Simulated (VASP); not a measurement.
# TiPt3 (Pm-3m) in VASP: further runs

Runs on TiPt3. Level: r2SCAN. Tasks: single point.

Everything below comes from runs of VASP 6.6.1. Logs are shortened: lines on timing, memory, paths and dates and some standing lists are left out, and cuts for length are marked.

## 1. The cell of the first run

The structure is cubic, space group Pm-3m (No. 221). Conventional cell: a = 3.868 Å, b = 3.868 Å, c = 3.868 Å, α = 90.00°, β = 90.00°, γ = 90.00°. Ti (site symmetry m-3m) has 12 Pt at 2.73 Å within 3.6 Å. Pt (site symmetry 4/mmm) has 4 Ti at 2.73 Å and 8 Pt at 2.73 Å within 3.6 Å.

## 2. Single point, r2SCAN

POSCAR

```
TiPt3
1.0
    3.8678117700      0.0000000000      0.0000000000
    0.0000000000      3.8678117700      0.0000000000
    0.0000000000      0.0000000000      3.8678117700
Ti Pt
1 3
Direct
    0.0000000000      0.0000000000      0.0000000000
    0.0000000000      0.5000000000      0.5000000000
    0.5000000000      0.0000000000      0.5000000000
    0.5000000000      0.5000000000      0.0000000000
```

INCAR.step1

```
SYSTEM = TiPt3
PREC     = Accurate       ! precision mode
ENCUT    = 630            ! plane-wave cutoff, eV
ISMEAR   = -1             ! smearing method
SIGMA    = 0.1            ! smearing width, eV
LREAL    = .FALSE.        ! projectors in reciprocal space
LASPH    = .TRUE.         ! aspherical terms in the spheres
NELM     = 120            ! most SCF steps
NBANDS   = 41             ! bands
GGA      = PE             ! functional
ALGO     = Normal         ! electronic algorithm
EDIFF    = 1E-5           ! SCF threshold, eV
LWAVE    = .TRUE.         ! write WAVECAR
LCHARG   = .FALSE.        ! write CHGCAR
GGA_COMPAT= .FALSE.
```

INCAR.step2

```
SYSTEM = TiPt3
PREC     = Accurate       ! precision mode
ENCUT    = 630            ! plane-wave cutoff, eV
EDIFF    = 1E-6           ! SCF threshold, eV
ISMEAR   = -1             ! smearing method
SIGMA    = 0.1            ! smearing width, eV
LREAL    = .FALSE.        ! projectors in reciprocal space
LASPH    = .TRUE.         ! aspherical terms in the spheres
NELM     = 120            ! most SCF steps
ALGO     = Normal         ! electronic algorithm
ISIF     = 2              ! what is computed and relaxed
LWAVE    = .FALSE.        ! write WAVECAR
LCHARG   = .FALSE.        ! write CHGCAR
METAGGA  = R2SCAN         ! meta-GGA
LMIXTAU  = .TRUE.       
NBANDS   = 41             ! bands
ISTART   = 1            
GGA_COMPAT= .FALSE.
```

KPOINTS

```
Automatic mesh
0
G
  9 9 9
  0 0 0
```

Potentials or basis: VASP PAW PBE potentials, release 64 (Ti_sv, Pt_sv_GW).

On the command line:

```
$ cat potpaw_PBE.64/Ti_sv/POTCAR potpaw_PBE.64/Pt_sv_GW/POTCAR > POTCAR
$ cp INCAR.step1 INCAR
$ mpirun -np 1 vasp_std > vasp.out
$ cp INCAR.step2 INCAR
$ mpirun -np 1 vasp_std > vasp.out
```

OUTCAR:

```text
SYSTEM = TiPt3
   PREC = Accurate
   ENCUT = 630
   EDIFF = 1E-6
   ISMEAR = -1
   LREAL = .FALSE.
   LASPH = .TRUE.
   NELM = 120
   ISIF = 2
   METAGGA = R2SCAN
   ISTART = 1

 ion  position               nearest neighbor table
   1  0.000  0.000  0.000-   2 2.73   3 2.73   4 2.73   2 2.73   3 2.73   2 2.73   4 2.73   2 2.73
                             3 2.73   4 2.73   3 2.73   4 2.73
   2  0.000  0.500  0.500-   1 2.73   3 2.73   4 2.73   1 2.73   4 2.73   1 2.73   3 2.73   1 2.73
                             3 2.73   4 2.73   4 2.73   3 2.73
   3  0.500  0.000  0.500-   1 2.73   2 2.73   4 2.73   1 2.73   4 2.73   2 2.73   4 2.73   4 2.73
                             1 2.73   2 2.73   1 2.73   2 2.73
   4  0.500  0.500  0.000-   1 2.73   2 2.73   3 2.73   2 2.73   3 2.73   1 2.73   3 2.73   3 2.73
                             1 2.73   2 2.73   2 2.73   1 2.73

  LATTYP: Found a simple cubic cell.
 ALAT       =     3.8678117700

  Lattice vectors:

 A1 = (   3.8678117700,   0.0000000000,   0.0000000000)
 A2 = (   0.0000000000,   3.8678117700,   0.0000000000)
 A3 = (   0.0000000000,   0.0000000000,   3.8678117700)

Analysis of symmetry for initial positions (statically):
=====================================================================
 Subroutine PRICEL returns:
 Original cell was already a primitive cell.

 Routine SETGRP: Setting up the symmetry group for a
 simple cubic supercell.

 Subroutine GETGRP returns: Found 48 space group operations
 (whereof 48 operations were pure point group operations)
 out of a pool of 48 trial point group operations.

The static configuration has the point symmetry O_h .

Analysis of symmetry for dynamics (positions and initial velocities):
=====================================================================
 Subroutine PRICEL returns:
 Original cell was already a primitive cell.

 Routine SETGRP: Setting up the symmetry group for a
 simple cubic supercell.

 Subroutine GETGRP returns: Found 48 space group operations
 (whereof 48 operations were pure point group operations)
 out of a pool of 48 trial point group operations.

The dynamic configuration has the point symmetry O_h .

 Subroutine INISYM returns: Found 48 space group operations
 (whereof 48 operations are pure point group operations),
 and found     1 'primitive' translations

----------------------------------------------------------------------------------------

                                     Primitive cell

  volume of cell :      57.8623

  direct lattice vectors                    reciprocal lattice vectors
     3.867811770  0.000000000  0.000000000     0.258544122  0.000000000  0.000000000
     0.000000000  3.867811770  0.000000000     0.000000000  0.258544122  0.000000000
     0.000000000  0.000000000  3.867811770     0.000000000  0.000000000  0.258544122

  length of vectors
     3.867811770  3.867811770  3.867811770     0.258544122  0.258544122  0.258544122

  position of ions in fractional coordinates (direct lattice)
     0.000000000  0.000000000  0.000000000
     0.000000000  0.500000000  0.500000000
     0.500000000  0.000000000  0.500000000
     0.500000000  0.500000000  0.000000000

  ion indices of the primitive-cell ions
   primitive index   ion index
                 1           1
                 2           2
                 3           3
                 4           4

----------------------------------------------------------------------------------------

 KPOINTS: Automatic mesh

Automatic generation of k-mesh.
 Grid dimensions read from file:
 generate k-points for:    9    9    9

 Generating k-lattice:

  Cartesian coordinates                     Fractional coordinates (reciprocal lattice)
     0.028727125  0.000000000  0.000000000     0.111111111  0.000000000  0.000000000
     0.000000000  0.028727125  0.000000000     0.000000000  0.111111111  0.000000000
     0.000000000  0.000000000  0.028727125     0.000000000  0.000000000  0.111111111

  Length of vectors
     0.028727125  0.028727125  0.028727125

  Shift w.r.t. Gamma in fractional coordinates (k-lattice)
     0.000000000  0.000000000  0.000000000

 Subroutine IBZKPT returns following result:
 ===========================================

 Found     35 irreducible k-points:

 Following reciprocal coordinates:
            Coordinates               Weight
  0.000000  0.000000  0.000000      1.000000
  0.111111  0.000000  0.000000      6.000000
  0.222222  0.000000  0.000000      6.000000
  0.333333  0.000000  0.000000      6.000000
  0.444444  0.000000  0.000000      6.000000
  0.111111  0.111111  0.000000     12.000000
[... 16 lines left out ...]
  0.333333  0.333333  0.111111     24.000000
  0.444444  0.333333  0.111111     48.000000
 [... further k-points ...]
   k-points           NKPTS =     35   k-points in BZ     NKDIM =     35   number of bands    NBANDS=     41
   number of dos      NEDOS =    301   number of ions     NIONS =      4
   total plane-waves  NPLWV =  32768
   dimension x,y,z NGX =    32 NGY =   32 NGZ =   32
   dimension x,y,z NGXF=    64 NGYF=   64 NGZF=   64
   ions per type =               1   3
   NGX,Y,Z   is equivalent  to a cutoff of  13.75, 13.75, 13.75 a.u.
   NGXF,Y,Z  is equivalent  to a cutoff of  27.51, 27.51, 27.51 a.u.
 SYSTEM =  TiPt3
   PREC   = accura    normal or accurate (medium, high low for compatibility)
   ISTART =      1    job   : 0-new  1-cont  2-samecut
   ICHARG =      0    charge: 1-file 2-atom 10-const
   ISPIN  =      1    spin polarized calculation?
   LNONCOLLINEAR =      F non collinear calculations
   LSORBIT =      F    spin-orbit coupling
   LASPH  =      T    aspherical Exc in radial PAW
   ENCUT  =  630.0 eV  46.30 Ry    6.80 a.u.   7.92  7.92  7.92*2*pi/ulx,y,z
   NELM   =    120;   NELMIN=  2; NELMDL=  0     # of ELM steps
   EDIFF  = 0.1E-05   stopping-criterion for ELM
   LREAL  =      F    real-space projection
   EDIFFG = 0.1E-04   stopping-criterion for IOM
   NSW    =      0    number of steps for IOM
   IBRION =     -1    ionic relax: 0-MD 1-quasi-New 2-CG
   NFREE  =      0    steps in history (QN), initial steepest desc. (CG)
   ISIF   =      2    stress and relaxation
   ISYM   =      2    0-nonsym 1-usesym 2-fastsym
   POTIM  = 0.5000    time-step for ionic-motion
   TEBEG  =    0.0;   TEEND  =   0.0 temperature during run
   PSTRESS=    0.0 pullay stress
   NELECT =      66.0000    total number of electrons
   NUPDOWN=      -1.0000    fix difference up-down
   EMIN   =  10.00;   EMAX   =-10.00  energy-range for DOS
   EFERMI =   0.00;   METHOD = LEGACY
   ISMEAR =    -1;   SIGMA  =   0.10  broadening in eV -4-tet -1-fermi 0-gaus
   EFERMI_NEDOS =   21; number of points for ismear=-14 and -15
   IALGO  =     38    algorithm
   IMIX   =      4    mixing-type and parameters
     AMIX     =   0.40;   BMIX     =  1.00
     AMIX_MAG =   1.60;   BMIX_MAG =  1.00
  volume/ion in A,a.u.               =      14.47        97.62
  Fermi-wavevector in a.u.,A,eV,Ry     =   1.710504  3.232384 39.808261  2.925825
  Thomas-Fermi vector in A             =   2.788791
   LORBIT       =      0    0 simple, 1 ext, 2 COOP (PROOUT), +10 PAW based schemes
   METAGGA = R2SCAN    functional components
   LHFCALC =     F    Hartree Fock is set to
   AEXX    =    0.0000 exact exchange contribution
   IVDW    =     0    specifies the selected vdW correction
   LEPSILON=     F    determine dielectric tensor
   LRPA    =     F    only Hartree local field effects (RPA)
 non-spin polarized calculation
  energy-cutoff  :      630.00
  volume of cell :       57.86
 maximum number of plane-waves:      2103
 NGX is ok and might be reduce to    32

 number of electron      66.0000009 magnetization

 Free energy of the ion-electron system (eV)
  ---------------------------------------------------
  ext. energy  EPLUGINS =         0.00000000
  ---------------------------------------------------
  free energy    TOTEN  =      -170.81019535 eV

  energy without entropy =     -170.75689637  energy(sigma->0) =     -170.78354586

 E-fermi :  11.7114     XC(G=0): -15.0887

 val. band max:       11.6882497008   @ k =   0.1111   0.1111   0.1111
 cond. band min:      11.7370361391   @ k =   0.4444   0.1111   0.1111
 fundamental gap:      0.0487864383
 Fermi energy:        11.7113503619

 k-point     1 :       0.0000    0.0000    0.0000
  band No.  band energies     occupation
      1     -89.6712      2.00000
      2     -89.6244      2.00000
      3     -89.6244      2.00000
      4     -48.8891      2.00000
      5     -43.4570      2.00000
      6     -43.4570      2.00000
[... 33 lines left out ...]
     40      13.9076      0.00000
     41      20.8168      0.00000

 k-point     2 :       0.1111    0.0000    0.0000
  band No.  band energies     occupation
      1     -89.6698      2.00000
      2     -89.6253      2.00000
      3     -89.6240      2.00000
      4     -48.8893      2.00000
      5     -43.4500      2.00000
      6     -43.4500      2.00000
[... 33 lines left out ...]
     40      14.8566      0.00000
     41      20.5059      0.00000

 k-point     3 :       0.2222    0.0000    0.0000
  band No.  band energies     occupation
      1     -89.6662      2.00000
      2     -89.6287      2.00000
      3     -89.6239      2.00000
      4     -48.8901      2.00000
      5     -43.4309      2.00000
      6     -43.4309      2.00000
[... 33 lines left out ...]
     40      16.3921      0.00000
     41      19.8897      0.00000

 k-point     4 :       0.3333    0.0000    0.0000
  band No.  band energies     occupation
      1     -89.6610      2.00000
      2     -89.6338      2.00000
      3     -89.6239      2.00000
      4     -48.8910      2.00000
      5     -43.4052      2.00000
      6     -43.4052      2.00000
[... 825 lines left out ...]
     40      17.5894      0.00000
     41      18.9455      0.00000

 k-point    23 :       0.3333    0.3333    0.1111
  band No.  band energies     occupation
      1     -89.6523      2.00000
      2     -89.6358      2.00000
      3     -89.6311      2.00000
      4     -48.8907      2.00000
      5     -43.4433      2.00000
      6     -43.3759      2.00000
[... 33 lines left out ...]
     40      16.9986      0.00000
     41      19.0394      0.00000

 k-point    24 :       0.4444    0.3333    0.1111
  band No.  band energies     occupation
      1     -89.6480      2.00000
      2     -89.6390      2.00000
      3     -89.6324      2.00000
      4     -48.8906      2.00000
      5     -43.4302      2.00000
      6     -43.3997      2.00000
[... 33 lines left out ...]
     40      16.2045      0.00000
     41      19.8291      0.00000

 [... further k-points ...]

------------------------ aborting loop because EDIFF is reached ----------------------------------------

  FORCE on cell =-STRESS in cart. coord.  units (eV):
  Direction    XX          YY          ZZ          XY          YZ          ZX
  --------------------------------------------------------------------------------------
  -------------------------------------------------------------------------------------
  Total        4.1081402      4.1081402      4.1081402      0.0000000     -0.0000000      0.0000000
  in kB      113.7522106    113.7522106    113.7522106      0.0000000     -0.0000000      0.0000000
  external PRESSURE =     113.7522106 kB  Pullay stress =       0.0000000 kB

 VOLUME and BASIS-vectors are now :
 -----------------------------------------------------------------------------
  energy-cutoff  :      630.00
  volume of cell :       57.86
      direct lattice vectors                 reciprocal lattice vectors
     3.867811770  0.000000000  0.000000000     0.258544122  0.000000000  0.000000000
     0.000000000  3.867811770  0.000000000     0.000000000  0.258544122  0.000000000
     0.000000000  0.000000000  3.867811770     0.000000000  0.000000000  0.258544122

 POSITION                                       TOTAL-FORCE (eV/Angst)
 -----------------------------------------------------------------------------------
      0.00000      0.00000      0.00000         0.000000      0.000000      0.000000
      0.00000      1.93391      1.93391         0.000000      0.000000      0.000000
      1.93391      0.00000      1.93391         0.000000      0.000000      0.000000
      1.93391      1.93391      0.00000         0.000000      0.000000      0.000000
 -----------------------------------------------------------------------------------
    total drift:                                0.000000     -0.000000     -0.000000

  FREE ENERGIE OF THE ION-ELECTRON SYSTEM (eV)
  ---------------------------------------------------
  free  energy   TOTEN  =      -170.8101953515 eV

  energy  without entropy=     -170.7568963745  energy(sigma->0) =     -170.78354586
```

It took 5.3 min on 1 thread of Intel Xeon Platinum 8259CL at 2.50GHz (Skylake/Cascade Lake), shared host; peak memory 0.25 GiB.

Results:

- Free energy: -170.8102 eV
- Pressure: 11.4 GPa
- Band gap on the k mesh: zero (bands 33 and 34 overlap by 1.71 eV)

Caveat: the cell stands under pressure; the PAW data sets were made with another functional, which shifts forces and pressure a little; spin-orbit coupling is left out, which moves the levels of the heavy elements.

## 3. Single point, r2SCAN

This run uses another cell than the first one, of 14.16 Å³/atom.

POSCAR

```
TiPt3
1.0
    3.8407632500      0.0000000000      0.0000000000
    0.0000000000      3.8407632500      0.0000000000
    0.0000000000      0.0000000000      3.8407632500
Ti Pt
1 3
Direct
    0.0000000000      0.0000000000      0.0000000000
    0.0000000000      0.5000000000      0.5000000000
    0.5000000000      0.0000000000      0.5000000000
    0.5000000000      0.5000000000      0.0000000000
```

INCAR.step1

```
SYSTEM = TiPt3
PREC = Accurate
ENCUT = 630
ISMEAR = -1
SIGMA = 0.1
LREAL = .FALSE.
LASPH = .TRUE.
NELM = 120
NBANDS = 41
GGA = PE
ALGO = Normal
EDIFF = 1E-5
LWAVE = .TRUE.
LCHARG = .FALSE.
GGA_COMPAT = .FALSE.
```

INCAR.step2

```
SYSTEM = TiPt3
PREC = Accurate
ENCUT = 630
EDIFF = 1E-6
ISMEAR = -1
SIGMA = 0.1
LREAL = .FALSE.
LASPH = .TRUE.
NELM = 120
ALGO = Normal
ISIF = 2
LWAVE = .FALSE.
LCHARG = .FALSE.
METAGGA = R2SCAN
LMIXTAU = .TRUE.
NBANDS = 41
ISTART = 1
GGA_COMPAT = .FALSE.
```

KPOINTS is that of step 2.

Potentials or basis: VASP PAW PBE potentials, release 64 (Ti_sv, Pt_sv_GW).

On the command line:

```
$ cat potpaw_PBE.64/Ti_sv/POTCAR potpaw_PBE.64/Pt_sv_GW/POTCAR > POTCAR
$ cp INCAR.step1 INCAR
$ mpirun -np 1 vasp_std > vasp.out
$ cp INCAR.step2 INCAR
$ mpirun -np 1 vasp_std > vasp.out
```

It took 8.3 min on 1 thread of AMD EPYC 7R43 (Zen 3), shared host; peak memory 0.21 GiB.

The run converged. Its results:

```yaml
Free_energy: -170.6938 eV
Pressure: 18.4 GPa
Band_gap_on_the_k_mesh: zero (bands 33 and 34 overlap by 1.78 eV)
```

Levels at points of the mesh, in eV from the Fermi level:
| k point | band 29 | band 30 | band 31 | band 32 | band 33 | band 34 | band 35 | band 36 | band 37 | band 38 |
| --- | --- | --- | --- | --- | --- | --- | --- | --- | --- | --- |
| (0.00, 0.00, 0.00) | -0.57 | 0.09 | 0.09 | 0.09 | 1.63 | 1.63 | 1.66 | 1.66 | 1.66 | 2.27 |

Caveat: the cell stands under pressure; the PAW data sets were made with another functional, which shifts forces and pressure a little; spin-orbit coupling is left out, which moves the levels of the heavy elements.

The gap in the log of VASP goes by the Fermi energy; the results here count the filled bands.